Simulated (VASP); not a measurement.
Set up this calculation in VASP 6.6.1, as the native input.

| Quantity | Value |
| --- | --- |
| Task | G0W0 quasiparticle levels |
| Functional | PBEsol |
| Potentials or basis | VASP PAW PBE potentials, release 64 (K_sv_GW, Br_GW) |
| Cutoff | 500 eV |
| k mesh | 3 × 3 × 2 |
| Occupations | gaussian, width 0.01 eV |
| Spin | no spin polarisation |
| Dipole correction | no |
| GW scheme | G0W0 |
| GW iterations | 1 |
| Cutoff of the response function | 100 |
| Frequency points | 96 |
| Empty bands | 238 |
| Further INCAR settings | ALGO = EVGW0; EDIFF = 1e-08; NBANDS = 254 |

The system is KBr.

```xyz
4
Lattice="5.6186 0.0000 0.0000 -2.8093 4.8658 0.0000 0.0000 0.0000 6.5538" Properties=species:S:1:pos:R:3 pbc="T T T"
K     0.0000    3.2439   -0.4096
K     2.8093    1.6219    2.8673
Br    0.0000    3.2439    2.8673
Br    2.8093    1.6219    6.1442
```

These files were run (other wordings do the same):

POSCAR

```
KBr
1.0
    5.6185814494      0.0000000000      0.0000000000
   -2.8092907247      4.8658342684      0.0000000000
    0.0000000000      0.0000000000      6.5538300027
K Br
2 2
Direct
    0.3333333333      0.6666666667     -0.0625000000
    0.6666666667      0.3333333333      0.4375000000
    0.3333333333      0.6666666667      0.4375000000
    0.6666666667      0.3333333333      0.9375000000
```

INCAR.step1

```
SYSTEM = KBr
ALGO = Normal
EDIFF = 1E-8
ENCUT = 500
GGA = PS
ISMEAR = 0
LASPH = .True.
LCHARG = .False.
LREAL = .False.
LWAVE = .True.
NELM = 80
PREC = Accurate
SIGMA = 0.01
```

INCAR.step2

```
SYSTEM = KBr
ALGO = Exact
EDIFF = 1E-8
ENCUT = 500
GGA = PS
ISMEAR = 0
ISTART = 1
LASPH = .True.
LCHARG = .False.
LOPTICS = .True.
LREAL = .False.
LWAVE = .True.
NBANDS = 254
NELM = 1
PREC = Accurate
SIGMA = 0.01
```

INCAR.step3

```
SYSTEM = KBr
ALGO = EVGW0
EDIFF = 1E-8
ENCUT = 500
ENCUTGW = 100.0
GGA = PS
ISMEAR = 0
ISTART = 1
LASPH = .True.
LCHARG = .False.
LREAL = .False.
LWAVE = .False.
NBANDS = 254
NBANDSGW = 24
NELMGW = 1
NOMEGA = 96
OMEGAMAX = 20
PREC = Accurate
PRECFOCK = Fast
SIGMA = 0.01
```

KPOINTS

```
k-points
0
Gamma
  3 3 2
  0 0 0
```

Potentials or basis: VASP PAW PBE potentials, release 64 (K_sv_GW, Br_GW).

Launch:

```sh
$ cat potpaw_PBE.64/K_sv_GW/POTCAR potpaw_PBE.64/Br_GW/POTCAR > POTCAR
$ cp INCAR.step1 INCAR
$ mpirun -np 1 vasp_std > vasp.out
$ cp INCAR.step2 INCAR
$ mpirun -np 1 vasp_std > vasp.out
$ cp INCAR.step3 INCAR
$ mpirun -np 1 vasp_std > vasp.out
```

Results of the run:

The quasiparticle gap is 6.71 eV and the least direct quasiparticle gap is 6.71 eV. The band gap of the starting levels on the mesh is 4.17 eV and the least direct gap of the starting levels on the mesh is 4.17 eV.

Caveat: the k points lie up to 0.48 Å⁻¹ apart; bands, screening cutoff and mesh are small and nothing is extrapolated, so the quasiparticle values aren't converged; the structure was generated, so it needn't be the stable form of KBr.

Wall time 20 min on 1 thread of AMD EPYC 9R45 96-Core Processor (Zen 5) (shared host), peak memory 3.4 GiB.
